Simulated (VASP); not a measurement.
Crystal: CuO.

```
Cu O
1.0
     2.34465   -1.71340    0.00000
     2.34465    1.71340    0.00000
    -0.86055    0.00000    5.05944
Cu O
2 2
Direct
  0.00320 0.49680 0.00000
  0.49680 0.00320 0.50000
  0.57140 0.40560 0.25370
  0.40560 0.57140 0.75370
```

Base run:

- Program: VASP 6.6.1
- Functional: BLYP
- Potentials or basis: VASP PAW PBE potentials, release 64 (Cu_sv_GW, O)
- Cutoff: 820 eV
- k mesh: 10 × 10 × 5
- Occupations: fermi-dirac, width 0.05 eV
- Spin: no spin polarisation

Its results: band gap on the k mesh zero (bands 25 and 26 overlap by 0.59 eV); pressure 12.0 GPa; largest force 0.812 eV/Å.

Question: The run is repeated on the same cell with these changes: potentials or basis from VASP PAW PBE potentials, release 64 (Cu_sv_GW, O) to VASP PAW PBE potentials, release 64 (Cu, O); cutoff from 820 eV to 520 eV; further incar settings from ALGO = Normal; EDIFF = 1e-06; NBANDS = 33 to ALGO = Normal; EDIFF = 1e-07; NBANDS = 25; valence electrons from 50 to 34. What comes out?

Answer: Band gap on the k mesh zero (bands 17 and 18 overlap by 0.60 eV); pressure 13.3 GPa; largest force 0.824 eV/Å.

Caveats: the cell stands under pressure; the PAW data sets were made with another functional, which shifts forces and pressure a little; semilocal functionals often make such compounds metallic where correlation or magnetic order opens a gap, which also shifts bond lengths.

Time and hardware: of two timed runs behind this (BLYP single point; inputs of 4 atoms), the shorter took 83 s of wall time and the longer 3.6 min, on one MPI rank of Intel Xeon 6975P-C (Granite Rapids). Launch command: `mpirun -np 1 vasp_std > vasp.out`. The hosts were shared, so the times are rough.
